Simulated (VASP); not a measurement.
# ThB (Cmcm) in VASP: further runs

ThB is run at these levels: PBEsol; tasks: single point.

Everything below comes from runs of VASP 6.6.1. Logs are shortened: lines on timing, memory, paths and dates and some standing lists are left out, and cuts for length are marked.

### 1 The cell of the first run

The structure is orthorhombic, space group Cmcm (No. 63). Conventional cell: a = 3.660 Å, b = 13.261 Å, c = 3.231 Å, α = 90.00°, β = 90.00°, γ = 90.00°. Within 3.7 Å of Th (site symmetry m2m) lie 6 B at 2.70 to 2.76 Å and 6 Th at 3.23 to 3.66 Å. Within 2.3 Å of B (site symmetry m2m) lie 2 B at 1.76 Å.

### 2 Single point, PBEsol

Input file INCAR:

```
ALGO = Normal
EDIFF = 1E-7
ENCUT = 520
GGA = PS
ISIF = 2
ISMEAR = 0
LASPH = True
LCHARG = False
LREAL = False
LWAVE = False
NBANDS = 23
NELM = 100
PREC = Accurate
SIGMA = 0.05
```

Input file KPOINTS:

```
k-points
0
Gamma
  10 10 10
```

Input file POSCAR:

```
ThB
1.0
    1.8300576124     -6.6305278989      0.0000000000
    1.8300576124      6.6305278989      0.0000000000
    0.0000000000      0.0000000000      3.2312909174
Th B
2 2
Direct
    0.8762274859      0.1237725141      0.2500000000
    0.1237725141      0.8762274859      0.7500000000
    0.5263251783      0.4736748217      0.2500000000
    0.4736748217      0.5263251783      0.7500000000
```

Potentials or basis: VASP PAW PBE potentials, release 64 (Th, B).

Command:

```sh
cat potpaw_PBE.64/Th/POTCAR potpaw_PBE.64/B/POTCAR > POTCAR
mpirun -np 1 vasp_std > vasp.out
```

OUTCAR:

```text
EDIFF = 1E-7
   ENCUT = 520
   GGA = PS
   ISIF = 2
   ISMEAR = 0
   LASPH = True
   LREAL = False
   NELM = 100
   PREC = Accurate

 ion  position               nearest neighbor table
   1  0.876  0.124  0.250-   3 2.70   3 2.70   4 2.76   4 2.76   4 2.76   4 2.76   2 3.66   2 3.66

   2  0.124  0.876  0.750-   4 2.70   4 2.70   3 2.76   3 2.76   3 2.76   3 2.76   1 3.66   1 3.66

   3  0.526  0.474  0.250-   4 1.76   4 1.76   1 2.70   1 2.70   2 2.76   2 2.76   2 2.76   2 2.76

   4  0.474  0.526  0.750-   3 1.76   3 1.76   2 2.70   2 2.70   1 2.76   1 2.76   1 2.76   1 2.76

  LATTYP: Found a base centered orthorhombic cell.
 ALAT       =     3.6601152248
 B/A-ratio  =     3.6231252251
 C/A-ratio  =     0.8828385772

  Lattice vectors:

 A1 = (   1.8300576124,  -6.6305278989,   0.0000000000)
 A2 = (   1.8300576124,   6.6305278989,   0.0000000000)
 A3 = (   0.0000000000,   0.0000000000,   3.2312909174)

Analysis of symmetry for initial positions (statically):
=====================================================================
 Subroutine PRICEL returns:
 Original cell was already a primitive cell.

 Routine SETGRP: Setting up the symmetry group for a
 base centered orthorhombic supercell.

 Subroutine GETGRP returns: Found  8 space group operations
 (whereof  4 operations were pure point group operations)
 out of a pool of  8 trial point group operations.

The static configuration has the point symmetry C_2h.
 The point group associated with its full space group is D_2h.

Analysis of symmetry for dynamics (positions and initial velocities):
=====================================================================
 Subroutine PRICEL returns:
 Original cell was already a primitive cell.

 Routine SETGRP: Setting up the symmetry group for a
 base centered orthorhombic supercell.

 Subroutine GETGRP returns: Found  8 space group operations
 (whereof  4 operations were pure point group operations)
 out of a pool of  8 trial point group operations.

The dynamic configuration has the point symmetry C_2h.
 The point group associated with its full space group is D_2h.

 Subroutine INISYM returns: Found  8 space group operations
 (whereof  4 operations are pure point group operations),
 and found     1 'primitive' translations

----------------------------------------------------------------------------------------

                                     Primitive cell

  volume of cell :      78.4186

  direct lattice vectors                    reciprocal lattice vectors
     1.830057612 -6.630527899  0.000000000     0.273215442 -0.075408777  0.000000000
     1.830057612  6.630527899  0.000000000     0.273215442  0.075408777  0.000000000
     0.000000000  0.000000000  3.231290917     0.000000000  0.000000000  0.309473837

  length of vectors
     6.878445397  6.878445397  3.231290917     0.283431053  0.283431053  0.309473837

  position of ions in fractional coordinates (direct lattice)
     0.876227486  0.123772514  0.250000000
     0.123772514  0.876227486  0.750000000
     0.526325178  0.473674822  0.250000000
     0.473674822  0.526325178  0.750000000

  ion indices of the primitive-cell ions
   primitive index   ion index
                 1           1
                 2           2
                 3           3
                 4           4

----------------------------------------------------------------------------------------

 KPOINTS: k-points

Automatic generation of k-mesh.
 Grid dimensions read from file:
 generate k-points for:   10   10   10

 Generating k-lattice:

  Cartesian coordinates                     Fractional coordinates (reciprocal lattice)
     0.027321544 -0.007540878  0.000000000     0.100000000  0.000000000  0.000000000
     0.027321544  0.007540878  0.000000000     0.000000000  0.100000000  0.000000000
     0.000000000  0.000000000  0.030947384     0.000000000  0.000000000  0.100000000

  Length of vectors
     0.028343105  0.028343105  0.030947384

  Shift w.r.t. Gamma in fractional coordinates (k-lattice)
     0.000000000  0.000000000  0.000000000

 Subroutine IBZKPT returns following result:
 ===========================================

 Found    186 irreducible k-points:

 Following reciprocal coordinates:
            Coordinates               Weight
  0.000000  0.000000  0.000000      1.000000
  0.100000  0.000000  0.000000      4.000000
  0.200000  0.000000  0.000000      4.000000
  0.300000  0.000000  0.000000      4.000000
  0.400000  0.000000  0.000000      4.000000
  0.500000  0.000000  0.000000      2.000000
[... 16 lines left out ...]
  0.300000  0.300000  0.000000      2.000000
  0.400000  0.300000  0.000000      4.000000
 [... further k-points ...]
   k-points           NKPTS =    186   k-points in BZ     NKDIM =    186   number of bands    NBANDS=     23
   number of dos      NEDOS =    301   number of ions     NIONS =      4
   total plane-waves  NPLWV =  69984
   dimension x,y,z NGX =    54 NGY =   54 NGZ =   24
   dimension x,y,z NGXF=   108 NGYF=  108 NGZF=   48
   ions per type =               2   2
   NGX,Y,Z   is equivalent  to a cutoff of  13.05, 13.05, 12.35 a.u.
   NGXF,Y,Z  is equivalent  to a cutoff of  26.10, 26.10, 24.70 a.u.
 SYSTEM =  unknown system
   PREC   = accura    normal or accurate (medium, high low for compatibility)
   ISTART =      0    job   : 0-new  1-cont  2-samecut
   ICHARG =      2    charge: 1-file 2-atom 10-const
   ISPIN  =      1    spin polarized calculation?
   LNONCOLLINEAR =      F non collinear calculations
   LSORBIT =      F    spin-orbit coupling
   LASPH  =      T    aspherical Exc in radial PAW
   ENCUT  =  520.0 eV  38.22 Ry    6.18 a.u.  12.79 12.79  6.01*2*pi/ulx,y,z
   NELM   =    100;   NELMIN=  2; NELMDL= -5     # of ELM steps
   EDIFF  = 0.1E-06   stopping-criterion for ELM
   LREAL  =      F    real-space projection
   EDIFFG = 0.1E-05   stopping-criterion for IOM
   NSW    =      0    number of steps for IOM
   IBRION =     -1    ionic relax: 0-MD 1-quasi-New 2-CG
   NFREE  =      0    steps in history (QN), initial steepest desc. (CG)
   ISIF   =      2    stress and relaxation
   ISYM   =      2    0-nonsym 1-usesym 2-fastsym
   POTIM  = 0.5000    time-step for ionic-motion
   TEBEG  =    0.0;   TEEND  =   0.0 temperature during run
   PSTRESS=    0.0 pullay stress
   NELECT =      30.0000    total number of electrons
   NUPDOWN=      -1.0000    fix difference up-down
   EMIN   =  10.00;   EMAX   =-10.00  energy-range for DOS
   EFERMI =   0.00;   METHOD = LEGACY
   ISMEAR =     0;   SIGMA  =   0.05  broadening in eV -4-tet -1-fermi 0-gaus
   EFERMI_NEDOS =   21; number of points for ismear=-14 and -15
   IALGO  =     38    algorithm
   IMIX   =      4    mixing-type and parameters
     AMIX     =   0.40;   BMIX     =  1.00
     AMIX_MAG =   1.60;   BMIX_MAG =  1.00
  volume/ion in A,a.u.               =      19.60       132.30
  Fermi-wavevector in a.u.,A,eV,Ry     =   1.188435  2.245817 19.216581  1.412379
  Thomas-Fermi vector in A             =   2.324565
   LORBIT       =      0    0 simple, 1 ext, 2 COOP (PROOUT), +10 PAW based schemes
   GGA     = PS    functional components
   LHFCALC =     F    Hartree Fock is set to
   AEXX    =    0.0000 exact exchange contribution
   IVDW    =     0    specifies the selected vdW correction
   LEPSILON=     F    determine dielectric tensor
   LRPA    =     F    only Hartree local field effects (RPA)
 non-spin polarized calculation
 Gauss-broadening in eV      SIGMA  =   0.05
  energy-cutoff  :      520.00
  volume of cell :       78.42
 maximum number of plane-waves:      2136
 NGX is ok and might be reduce to    54
   NGX = 25   NGY = 25   NGZ = 13

 number of electron      30.0000002 magnetization

 Free energy of the ion-electron system (eV)
  ---------------------------------------------------
  ext. energy  EPLUGINS =         0.00000000
  ---------------------------------------------------
  free energy    TOTEN  =       -31.50981113 eV

  energy without entropy =      -31.50384089  energy(sigma->0) =      -31.50682601

 E-fermi :   7.2281     XC(G=0): -11.0979

 val. band max:        7.2258867565   @ k =   0.1000   0.0000   0.2000
 cond. band min:       7.2289969946   @ k =  -0.2000   0.1000   0.3000
 fundamental gap:      0.0031102381
 Fermi energy:         7.2280579442

 k-point     1 :       0.0000    0.0000    0.0000
  band No.  band energies     occupation
      1     -32.0743      2.00000
      2     -31.9887      2.00000
      3     -11.0602      2.00000
      4      -9.6937      2.00000
      5      -9.5736      2.00000
      6      -9.5319      2.00000
[... 15 lines left out ...]
     22       9.4904      0.00000
     23       9.9472      0.00000

 k-point     2 :       0.1000    0.0000    0.0000
  band No.  band energies     occupation
      1     -32.0673      2.00000
      2     -31.9838      2.00000
      3     -11.0206      2.00000
      4      -9.8617      2.00000
      5      -9.7277      2.00000
      6      -9.5083      2.00000
[... 15 lines left out ...]
     22       9.6574      0.00000
     23       9.9647      0.00000

 k-point     3 :       0.2000    0.0000    0.0000
  band No.  band energies     occupation
      1     -32.0489      2.00000
      2     -31.9711      2.00000
      3     -10.9150      2.00000
      4     -10.2599      2.00000
      5     -10.0457      2.00000
      6      -9.5157      2.00000
[... 15 lines left out ...]
     22       9.8369      0.00000
     23      10.0179      0.00000

 k-point     4 :       0.3000    0.0000    0.0000
  band No.  band energies     occupation
      1     -32.0256      2.00000
      2     -31.9555      2.00000
      3     -10.8187      2.00000
      4     -10.6573      2.00000
      5     -10.3884      2.00000
      6      -9.5408      2.00000
[... 15 lines left out ...]
     22       9.8546      0.00000
     23      10.0580      0.00000

 k-point     5 :       0.4000    0.0000    0.0000
  band No.  band energies     occupation
      1     -32.0064      2.00000
      2     -31.9432      2.00000
      3     -11.0377      2.00000
      4     -10.7482      2.00000
      5     -10.5279      2.00000
      6      -9.5723      2.00000
[... 15 lines left out ...]
     22       9.8595      0.00000
     23      10.0804      0.00000

 k-point     6 :       0.5000    0.0000    0.0000
  band No.  band energies     occupation
      1     -31.9989      2.00000
      2     -31.9385      2.00000
      3     -11.1481      2.00000
      4     -10.8212      2.00000
      5     -10.5003      2.00000
      6      -9.5881      2.00000
[... 15 lines left out ...]
     22       9.8573      0.00000
     23      10.0952      0.00000

 k-point     7 :       0.1000    0.1000    0.0000
  band No.  band energies     occupation
      1     -32.0503      2.00000
      2     -31.9696      2.00000
      3     -10.9317      2.00000
      4     -10.2515      2.00000
      5     -10.0603      2.00000
      6      -9.4854      2.00000
[... 353 lines left out ...]
     22       9.7104      0.00000
     23       9.9994      0.00000

 k-point    21 :      -0.3000    0.2000    0.0000
  band No.  band energies     occupation
      1     -32.0586      2.00000
      2     -31.9927      2.00000
      3     -10.8970      2.00000
      4      -9.9174      2.00000
      5      -9.7025      2.00000
      6      -9.6521      2.00000
[... 15 lines left out ...]
     22       9.6797      0.00000
     23       9.9693      0.00000

 k-point    22 :      -0.2000    0.2000    0.0000
  band No.  band energies     occupation
      1     -32.0680      2.00000
      2     -31.9951      2.00000
      3     -10.9684      2.00000
      4      -9.7300      2.00000
      5      -9.6675      2.00000
      6      -9.5354      2.00000
[... 15 lines left out ...]
     22       9.5798      0.00000
     23       9.9492      0.00000

 k-point    23 :       0.3000    0.3000    0.0000
  band No.  band energies     occupation
      1     -32.0014      2.00000
      2     -31.9483      2.00000
      3     -11.0969      2.00000
      4     -10.6619      2.00000
      5     -10.4617      2.00000
      6      -9.6777      2.00000
[... 15 lines left out ...]
     22       9.8112      0.00000
     23      10.0739      0.00000

 k-point    24 :       0.4000    0.3000    0.0000
  band No.  band energies     occupation
      1     -32.0146      2.00000
      2     -31.9667      2.00000
      3     -10.8928      2.00000
      4     -10.4172      2.00000
      5     -10.3498      2.00000
      6      -9.7788      2.00000
[... 15 lines left out ...]
     22       9.7710      0.00000
     23       9.9137      0.00000

 [... further k-points ...]
[... 5 lines left out ...]
  --------------------------------------------------------------------------------------
  -------------------------------------------------------------------------------------
  Total        0.1715335      0.1398889      0.2751137      0.0000000      0.0000000      0.0000000
  in kB        3.5046169      2.8580843      5.6208737      0.0000000      0.0000000      0.0000000
  external PRESSURE =       3.9945250 kB  Pullay stress =       0.0000000 kB

 VOLUME and BASIS-vectors are now :
 -----------------------------------------------------------------------------
  energy-cutoff  :      520.00
  volume of cell :       78.42
      direct lattice vectors                 reciprocal lattice vectors
     1.830057612 -6.630527899  0.000000000     0.273215442 -0.075408777  0.000000000
     1.830057612  6.630527899  0.000000000     0.273215442  0.075408777  0.000000000
     0.000000000  0.000000000  3.231290917     0.000000000  0.000000000  0.309473837

 POSITION                                       TOTAL-FORCE (eV/Angst)
 -----------------------------------------------------------------------------------
      1.83006     -4.98917      0.80782         0.000000      0.030571      0.000000
      1.83006      4.98917      2.42347         0.000000     -0.030571     -0.000000
      1.83006     -0.34910      0.80782         0.000000     -0.006564      0.000000
      1.83006      0.34910      2.42347         0.000000      0.006564      0.000000
 -----------------------------------------------------------------------------------
    total drift:                               -0.000000     -0.000000     -0.000000

  FREE ENERGIE OF THE ION-ELECTRON SYSTEM (eV)
  ---------------------------------------------------
  free  energy   TOTEN  =       -31.5098111309 eV

  energy  without entropy=      -31.5038408916  energy(sigma->0) =      -31.50682601
```

Wall time 11 min (1 thread of Intel Xeon Platinum 8488C (Sapphire Rapids), shared host); peak memory 0.51 GiB.

Results:

```
Free energy            : -31.5098 eV
Pressure               : 0.4 GPa
Largest force          : 0.031 eV/Å
Band gap on the k mesh : zero (bands 15 and 16 overlap by 2.02 eV)
```

Forces on the atoms (eV/Å):
```
Th   0.000  0.031  0.000
Th   0.000 -0.031  0.000
B    0.000 -0.007  0.000
B    0.000  0.007  0.000
```

Levels at points of the mesh, in eV from the Fermi level:
| k point | band 11 | band 12 | band 13 | band 14 | band 15 | band 16 | band 17 | band 18 | band 19 | band 20 |
| --- | --- | --- | --- | --- | --- | --- | --- | --- | --- | --- |
| (0.00, 0.00, 0.00) | -2.73 | -2.64 | -2.35 | -1.86 | -0.85 | -0.24 | 0.90 | 0.98 | 1.64 | 2.05 |
| (0.50, 0.00, 0.00) | -3.11 | -2.24 | -2.04 | -0.39 | -0.35 | 0.08 | 0.63 | 1.55 | 1.57 | 1.99 |
| (0.50, 0.50, 0.00) | -2.79 | -2.71 | -2.06 | -1.71 | -1.41 | -0.43 | 1.21 | 1.57 | 1.73 | 2.15 |
| (0.00, 0.00, 0.50) | -2.32 | -2.32 | -1.56 | -1.56 | -0.30 | -0.30 | 1.00 | 1.00 | 1.63 | 1.63 |
| (0.50, 0.00, 0.50) | -3.31 | -3.31 | -2.47 | -2.47 | 0.49 | 0.49 | 1.52 | 1.52 | 2.54 | 2.54 |
| (0.50, 0.50, 0.50) | -1.93 | -1.93 | -1.50 | -1.50 | -0.99 | -0.99 | 0.66 | 0.66 | 2.03 | 2.03 |

Caveat: the PAW data sets were made with another functional, which shifts forces and pressure a little; spin-orbit coupling is left out, which moves the levels of the heavy elements.

(Part 1 of 2 ends here.)

The gap in the log of VASP goes by the Fermi energy; the results here count the filled bands.